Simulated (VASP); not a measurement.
# Cd27Te26 (a cell with a defect) in VASP: single point with PBE

Aim: the single point of Cd27Te26 (a cell with a defect) with PBE.

Everything below comes from runs of VASP 6.6.1. Logs are shortened: lines on timing, memory, paths and dates and some standing lists are left out, and cuts for length are marked.

**1. The cell of the first run**

The cell holds a defect, 53 atoms: a = 13.908 Å, b = 13.908 Å, c = 13.908 Å, α = 60.00°, β = 60.00°, γ = 60.00°.

**2. Single point, PBE**

Input file INCAR:

```
SYSTEM = Cd27Te26
  PREC = Accurate
  ENCUT = 400
  EDIFF = 1E-6
  ISMEAR = -1
  SIGMA = 0.01
  LREAL = Auto
  LASPH = .TRUE.
  NELM = 120
  ALGO = Normal
  ISIF = 2
  LWAVE = .FALSE.
  LCHARG = .FALSE.
  GGA = PE
  NELECT = 478.0
  NBANDS = 272
  GGA_COMPAT = .FALSE.
```

Input file KPOINTS:

```
Automatic mesh
0
Gamma
  1 1 1
  0.25 0.25 0.25
```

Input file POSCAR:

```
Cd27Te26
1.0
    0.0000000000      9.8343733100      9.8343733100
    9.8343733100      0.0000000000      9.8343733100
    9.8343733100      9.8343733100      0.0000000000
Cd Te
27 26
Direct
    0.0034981467     -0.0012824179     -0.0004059381
   -0.0029017187      0.0006064344      0.3302874578
   -0.0031685403      0.0002863675      0.6728377486
   -0.0031679836      0.3297739127      0.0014735126
    0.0000624498      0.3323620471      0.3329557088
   -0.0035139520      0.3290048262      0.6720658069
   -0.0032840392      0.6722189687      0.0011470290
   -0.0035587164      0.6714414030      0.3297339011
   -0.0556397706      0.6846485499      0.6849812810
    0.3329624910      0.0002928075      0.0011754906
    0.3400491624      0.0001238107      0.3297669488
    0.3331711640     -0.0007631466      0.6665188013
    0.3401357887      0.3289315312      0.0008523803
    0.3388084116      0.3287694138      0.3297306987
    0.3514163366      0.2769242100      0.6853929745
    0.3331226928      0.6657514346     -0.0000689297
    0.3515650166      0.6843423779      0.2774813902
    0.3524555052      0.6842813425      0.6851658203
    0.6659940305     -0.0013936480     -0.0011956305
    0.6659046335     -0.0011448354      0.3371131585
    0.6675442983      0.0010910472      0.6660807995
    0.6662071034      0.3365472738     -0.0008011951
    0.6678442070      0.3298547741      0.3303473801
    0.6681162331      0.3293388720      0.6726246619
    0.6679656637      0.6656604509      0.0011578448
    0.6679174383      0.6724145945      0.3295729020
    0.6671847870      0.6658039929      0.6665190611
    0.2497904696      0.2493949249      0.2501607892
    0.2470731246      0.2503988492      0.5802507191
    0.2477792971      0.2511573679      0.9218558504
    0.2470101308      0.5793700492      0.2510993627
    0.2475697194      0.5798258486      0.9218465448
    0.2479199242      0.9208283044      0.2519900369
    0.2476554006      0.9210623315      0.5806288207
    0.2526303844      0.9160653120      0.9168126177
    0.5855489480      0.2482610049      0.2486239625
    0.5878526240      0.2518324535      0.5811799610
    0.5866536761      0.2480158153      0.9192790235
    0.5880750804      0.5807280363      0.2519413610
    0.5892686067      0.5801874756      0.5804818399
    0.5834319980      0.5855474588      0.9168131814
    0.5866094877      0.9190081782      0.2482746380
    0.5835076278      0.9161267589      0.5861062752
    0.5832875129      0.9160677310      0.9164932682
    0.9169862418      0.2496933033      0.2505424250
    0.9173134142      0.2495522859      0.5827343098
    0.9155628544      0.2480788244      0.9188301528
    0.9171597506      0.5821979978      0.2502826552
    0.9182923953      0.5795542691      0.5802517283
    0.9187863699      0.5806465842      0.9215008458
    0.9153628693      0.9181833309      0.2488782726
    0.9184582969      0.9211693881      0.5811902893
    0.9154596997      0.9188277745      0.9194914844
```

Potentials or basis: VASP PAW PBE potentials, release 64 (Cd, Te).

The run is started by

```
cat potpaw_PBE.64/Cd/POTCAR potpaw_PBE.64/Te/POTCAR > POTCAR
mpirun -np 1 vasp_std > vasp.out
```

OUTCAR:

```text
SYSTEM = Cd27Te26
   PREC = Accurate
   ENCUT = 400
   EDIFF = 1E-6
   ISMEAR = -1
   LREAL = Auto
   LASPH = .TRUE.
   NELM = 120
   ISIF = 2
   GGA = PE
   NELECT = 478.0

 ion  position               nearest neighbor table
   1  0.003  0.999  1.000-  53 2.82  35 2.83  51 2.83  47 2.83
   2  0.997  0.001  0.330-  51 2.79  45 2.83  33 2.85  52 2.85
   3  0.997  0.000  0.673-  53 2.80  52 2.83  46 2.83  34 2.85
   4  0.997  0.330  0.001-  47 2.79  45 2.83  50 2.85  30 2.85
   5  0.000  0.332  0.333-  45 2.82  28 2.84  46 2.84  48 2.84
   6  0.996  0.329  0.672-  47 2.80  46 2.82  49 2.85  29 2.85
   7  0.997  0.672  0.001-  53 2.80  48 2.83  50 2.83  32 2.85
   8  0.996  0.671  0.330-  51 2.80  48 2.82  49 2.85  31 2.85
   9  0.944  0.685  0.685-  49 2.75  52 2.76  50 2.76
  10  0.333  0.000  0.001-  35 2.83  44 2.84  33 2.85  30 2.85
  11  0.340  0.000  0.330-  42 2.80  28 2.83  33 2.83  34 2.85
  12  0.333  0.999  0.667-  34 2.83  35 2.84  43 2.84  29 2.85
  13  0.340  0.329  0.001-  38 2.80  30 2.83  28 2.83  32 2.85
  14  0.339  0.329  0.330-  36 2.80  28 2.82  29 2.85  31 2.85
  15  0.351  0.277  0.685-  29 2.75  30 2.76  37 2.76
  16  0.333  0.666  1.000-  32 2.83  35 2.84  41 2.84  31 2.85
  17  0.352  0.684  0.277-  31 2.75  33 2.76  39 2.76
  18  0.352  0.684  0.685-  40 2.76  32 2.76  34 2.76
  19  0.666  0.999  0.999-  44 2.81  38 2.83  53 2.83  42 2.83
  20  0.666  0.999  0.337-  42 2.82  43 2.83  36 2.83  51 2.83
  21  0.668  0.001  0.666-  43 2.83  44 2.84  37 2.85  52 2.85
  22  0.666  0.337  0.999-  38 2.82  41 2.83  47 2.83  36 2.83
  23  0.668  0.330  0.330-  36 2.79  45 2.83  37 2.85  39 2.85
  24  0.668  0.329  0.673-  38 2.80  46 2.83  37 2.83  40 2.85
[... 27 lines left out ...]
  52  0.918  0.921  0.581-   9 2.76   3 2.83  21 2.85   2 2.85
  53  0.915  0.919  0.919-   7 2.80   3 2.80   1 2.82  19 2.83

  LATTYP: Found a face centered cubic cell.
 ALAT       =    19.6687466200

  Lattice vectors:

 A1 = (   0.0000000000,   9.8343733100,   9.8343733100)
 A2 = (   9.8343733100,   0.0000000000,   9.8343733100)
 A3 = (   9.8343733100,   9.8343733100,   0.0000000000)

Analysis of symmetry for initial positions (statically):
=====================================================================
 Subroutine PRICEL returns:
 Original cell was already a primitive cell.

 Routine SETGRP: Setting up the symmetry group for a
 face centered cubic supercell.

 Subroutine GETGRP returns: Found  1 space group operations
 (whereof  1 operations were pure point group operations)
 out of a pool of 48 trial point group operations.

The static configuration has the point symmetry C_1 .

Analysis of symmetry for dynamics (positions and initial velocities):
=====================================================================
 Subroutine PRICEL returns:
 Original cell was already a primitive cell.

 Routine SETGRP: Setting up the symmetry group for a
 face centered cubic supercell.

 Subroutine GETGRP returns: Found  1 space group operations
 (whereof  1 operations were pure point group operations)
 out of a pool of 48 trial point group operations.

The dynamic configuration has the point symmetry C_1 .

 Subroutine INISYM returns: Found  1 space group operations
 (whereof  1 operations are pure point group operations),
 and found     1 'primitive' translations

----------------------------------------------------------------------------------------

                                     Primitive cell

  volume of cell :    1902.2608

  direct lattice vectors                    reciprocal lattice vectors
     0.000000000  9.834373310  9.834373310    -0.050842081  0.050842081  0.050842081
     9.834373310  0.000000000  9.834373310     0.050842081 -0.050842081  0.050842081
     9.834373310  9.834373310  0.000000000     0.050842081  0.050842081 -0.050842081

  length of vectors
    13.907904112 13.907904112 13.907904112     0.088061067  0.088061067  0.088061067

  position of ions in fractional coordinates (direct lattice)
     0.003498147  0.998717582  0.999594062
     0.997098281  0.000606434  0.330287458
     0.996831460  0.000286368  0.672837749
     0.996832016  0.329773913  0.001473513
     0.000062450  0.332362047  0.332955709
     0.996486048  0.329004826  0.672065807
[... 45 lines left out ...]
     0.918458297  0.921169388  0.581190289
     0.915459700  0.918827775  0.919491484

  ion indices of the primitive-cell ions
   primitive index   ion index
                 1           1
                 2           2
                 3           3
                 4           4
                 5           5
                 6           6
[... 45 lines left out ...]
                52          52
                53          53

----------------------------------------------------------------------------------------

 KPOINTS: Automatic mesh

Automatic generation of k-mesh.
 Grid dimensions read from file:
 generate k-points for:    1    1    1

 Generating k-lattice:

  Cartesian coordinates                     Fractional coordinates (reciprocal lattice)
    -0.050842081  0.050842081  0.050842081     1.000000000  0.000000000  0.000000000
     0.050842081 -0.050842081  0.050842081     0.000000000  1.000000000  0.000000000
     0.050842081  0.050842081 -0.050842081     0.000000000  0.000000000  1.000000000

  Length of vectors
     0.088061067  0.088061067  0.088061067

  Shift w.r.t. Gamma in fractional coordinates (k-lattice)
     0.250000000  0.250000000  0.250000000

 Subroutine IBZKPT returns following result:
 ===========================================

 Found      4 irreducible k-points:

 Following reciprocal coordinates:
            Coordinates               Weight
  0.250000  0.250000  0.250000      2.000000
  0.250000  0.000000  0.000000      2.000000
  0.000000  0.000000 -0.250000      2.000000
  0.000000  0.250000  0.000000      2.000000
   k-points           NKPTS =      4   k-points in BZ     NKDIM =      4   number of bands    NBANDS=    272
   number of dos      NEDOS =    301   number of ions     NIONS =     53
   total plane-waves  NPLWV = 884736
   dimension x,y,z NGX =    96 NGY =   96 NGZ =   96
   dimension x,y,z NGXF=   192 NGYF=  192 NGZF=  192
   ions per type =              27  26
   NGX,Y,Z   is equivalent  to a cutoff of  11.48, 11.48, 11.48 a.u.
   NGXF,Y,Z  is equivalent  to a cutoff of  22.95, 22.95, 22.95 a.u.
 SYSTEM =  Cd27Te26
   PREC   = accura    normal or accurate (medium, high low for compatibility)
   ISTART =      0    job   : 0-new  1-cont  2-samecut
   ICHARG =      2    charge: 1-file 2-atom 10-const
   ISPIN  =      1    spin polarized calculation?
   LNONCOLLINEAR =      F non collinear calculations
   LSORBIT =      F    spin-orbit coupling
   LASPH  =      T    aspherical Exc in radial PAW
   ENCUT  =  400.0 eV  29.40 Ry    5.42 a.u.  22.68 22.68 22.68*2*pi/ulx,y,z
   NELM   =    120;   NELMIN=  2; NELMDL= -5     # of ELM steps
   EDIFF  = 0.1E-05   stopping-criterion for ELM
   LREAL  =      T    real-space projection
   EDIFFG = 0.1E-04   stopping-criterion for IOM
   NSW    =      0    number of steps for IOM
   IBRION =     -1    ionic relax: 0-MD 1-quasi-New 2-CG
   NFREE  =      0    steps in history (QN), initial steepest desc. (CG)
   ISIF   =      2    stress and relaxation
   ISYM   =      2    0-nonsym 1-usesym 2-fastsym
   POTIM  = 0.5000    time-step for ionic-motion
   TEBEG  =    0.0;   TEEND  =   0.0 temperature during run
   PSTRESS=    0.0 pullay stress
   NELECT =     478.0000    total number of electrons
   NUPDOWN=      -1.0000    fix difference up-down
   EMIN   =  10.00;   EMAX   =-10.00  energy-range for DOS
   EFERMI =   0.00;   METHOD = LEGACY
   ISMEAR =    -1;   SIGMA  =   0.01  broadening in eV -4-tet -1-fermi 0-gaus
   EFERMI_NEDOS =   21; number of points for ismear=-14 and -15
   IALGO  =     38    algorithm
   IMIX   =      4    mixing-type and parameters
     AMIX     =   0.40;   BMIX     =  1.00
     AMIX_MAG =   1.60;   BMIX_MAG =  1.00
  volume/ion in A,a.u.               =      35.89       242.21
  Fermi-wavevector in a.u.,A,eV,Ry     =   1.033065  1.952209 14.520441  1.067222
  Thomas-Fermi vector in A             =   2.167293
   LORBIT       =      0    0 simple, 1 ext, 2 COOP (PROOUT), +10 PAW based schemes
   GGA     = PE    functional components
   LHFCALC =     F    Hartree Fock is set to
   AEXX    =    0.0000 exact exchange contribution
   IVDW    =     0    specifies the selected vdW correction
   LEPSILON=     F    determine dielectric tensor
   LRPA    =     F    only Hartree local field effects (RPA)
 non-spin polarized calculation
  energy-cutoff  :      400.00
  volume of cell :     1902.26
 maximum number of plane-waves:     34558
 NGX is ok and might be reduce to    90
   NGX = 45   NGY = 45   NGZ = 45

 number of electron     478.0000018 magnetization

 Free energy of the ion-electron system (eV)
  ---------------------------------------------------
  ext. energy  EPLUGINS =         0.00000000
  ---------------------------------------------------
  free energy    TOTEN  =      -126.84802889 eV

  energy without entropy =     -126.84802889  energy(sigma->0) =     -126.84802889

 E-fermi :   2.0698     XC(G=0):  -8.2487

 val. band max:        1.8043637756   @ k =   0.0000   0.0000  -0.2500
 cond. band min:       3.0727365866   @ k =   0.2500   0.0000   0.0000
 fundamental gap:      1.2683728110
 Fermi energy:         2.0697988911

 k-point     1 :       0.2500    0.2500    0.2500
  band No.  band energies     occupation
      1      -9.0960      2.00000
      2      -8.9518      2.00000
      3      -8.9054      2.00000
      4      -8.9051      2.00000
      5      -8.8614      2.00000
      6      -8.8613      2.00000
[... 243 lines left out ...]
    250       4.6380      0.00000
    251       4.6891      0.00000

 k-point     2 :       0.2500    0.0000    0.0000
  band No.  band energies     occupation
      1      -9.0962      2.00000
      2      -8.9540      2.00000
      3      -8.9055      2.00000
      4      -8.9033      2.00000
      5      -8.8589      2.00000
      6      -8.8570      2.00000
[... 243 lines left out ...]
    250       4.6333      0.00000
    251       4.6706      0.00000

 k-point     3 :       0.0000    0.0000   -0.2500
  band No.  band energies     occupation
      1      -9.0962      2.00000
      2      -8.9539      2.00000
      3      -8.9058      2.00000
      4      -8.9032      2.00000
      5      -8.8592      2.00000
      6      -8.8571      2.00000
[... 243 lines left out ...]
    250       4.6333      0.00000
    251       4.6712      0.00000

 k-point     4 :       0.0000    0.2500    0.0000
  band No.  band energies     occupation
      1      -9.0962      2.00000
      2      -8.9539      2.00000
      3      -8.9057      2.00000
      4      -8.9032      2.00000
      5      -8.8593      2.00000
      6      -8.8572      2.00000
[... 243 lines left out ...]
    250       4.6340      0.00000
    251       4.6709      0.00000
 [bands above 251 left out]

------------------------ aborting loop because EDIFF is reached ----------------------------------------

  FORCE on cell =-STRESS in cart. coord.  units (eV):
  Direction    XX          YY          ZZ          XY          YZ          ZX
  --------------------------------------------------------------------------------------
  -------------------------------------------------------------------------------------
  Total        5.0488660      5.0488288      5.0728897      1.0077961      0.9913468      0.9756245
  in kB        4.2524025      4.2523712      4.2726364      0.8488153      0.8349609      0.8217188
  external PRESSURE =       4.2591367 kB  Pullay stress =       0.0000000 kB

 VOLUME and BASIS-vectors are now :
 -----------------------------------------------------------------------------
  energy-cutoff  :      400.00
  volume of cell :     1902.26
      direct lattice vectors                 reciprocal lattice vectors
     0.000000000  9.834373310  9.834373310    -0.050842081  0.050842081  0.050842081
     9.834373310  0.000000000  9.834373310     0.050842081 -0.050842081  0.050842081
     9.834373310  9.834373310  0.000000000     0.050842081  0.050842081 -0.050842081

 POSITION                                       TOTAL-FORCE (eV/Angst)
 -----------------------------------------------------------------------------------
     19.65214      9.86478      9.85616         0.016737      0.040732      0.042270
      3.25413     13.05401      9.81180         0.029140      0.042858      0.027352
      6.61975     16.42015      9.80603         0.031840      0.029784      0.038140
      3.25761      9.81771     13.04634         0.026313      0.029171      0.042023
      6.54298      3.27502      3.26919         0.036327      0.033439      0.035162
      9.84490     16.40916     13.03537         0.022278      0.027696      0.020057
[... 45 lines left out ...]
     14.77477     14.74810     18.09159        -0.040183     -0.047745     -0.023232
     18.07872     18.04559     18.03907        -0.045196     -0.036423     -0.033197
 -----------------------------------------------------------------------------------
    total drift:                                0.047825     -0.033437      0.024160

  FREE ENERGIE OF THE ION-ELECTRON SYSTEM (eV)
  ---------------------------------------------------
  free  energy   TOTEN  =      -126.8480288911 eV

  energy  without entropy=     -126.8480288911  energy(sigma->0) =     -126.84802889
```

Run time: 1.9 h. Hardware: 1 thread of Intel Xeon 8259CL, shared host; peak memory 2.1 GiB.

Results:

```
Free energy   : -126.8480 eV
Largest force : 0.077 eV/Å
```

Forces in eV/Å, atoms in the order of the input:
```
Cd   0.017  0.041  0.042
Cd   0.029  0.043  0.027
Cd   0.032  0.030  0.038
Cd   0.026  0.029  0.042
Cd   0.036  0.033  0.035
Cd   0.022  0.028  0.020
Cd   0.028  0.038  0.030
Cd   0.022  0.020  0.026
Cd   0.015  0.020  0.016
Cd   0.023  0.030  0.031
Cd   0.040  0.027  0.029
Cd   0.034  0.025  0.035
Cd   0.043  0.030  0.026
Cd   0.018  0.024  0.025
Cd   0.015  0.015  0.019
Cd   0.035  0.035  0.024
Cd   0.019  0.019  0.016
Cd   0.004  0.002  0.003
Cd   0.022  0.026  0.023
Cd   0.040  0.041  0.026
Cd   0.027  0.034  0.021
Cd   0.040  0.025  0.038
Cd   0.038  0.029  0.029
Cd   0.029  0.029  0.037
Cd   0.029  0.020  0.031
Cd   0.029  0.041  0.028
Cd   0.025  0.033  0.033
Te  -0.019 -0.024 -0.011
Te  -0.012 -0.004 -0.015
Te  -0.023 -0.040 -0.048
Te  -0.012 -0.019 -0.002
Te  -0.022 -0.023 -0.034
Te  -0.023 -0.041 -0.039
Te  -0.026 -0.029 -0.024
Te  -0.024 -0.051 -0.053
Te  -0.020 -0.026 -0.033
Te  -0.045 -0.037 -0.023
Te  -0.037 -0.044 -0.035
Te  -0.047 -0.021 -0.040
Te  -0.040 -0.025 -0.028
Te  -0.054 -0.026 -0.049
Te  -0.035 -0.035 -0.047
Te  -0.050 -0.051 -0.024
Te  -0.005 -0.010 -0.003
Te  -0.027 -0.040 -0.024
Te  -0.011 -0.026 -0.029
Te  -0.031 -0.031 -0.016
Te  -0.017 -0.030 -0.022
Te   0.000 -0.016 -0.015
Te  -0.042 -0.025 -0.050
Te  -0.030 -0.010 -0.033
Te  -0.040 -0.048 -0.023
Te  -0.045 -0.036 -0.033
```

Caveat: the cell carries a net charge on a neutralising background, which shifts energy and pressure; the cell is charged against a uniform background, so pressure and absolute levels hang on convention; spin-orbit coupling is left out, which moves the levels of the heavy elements.
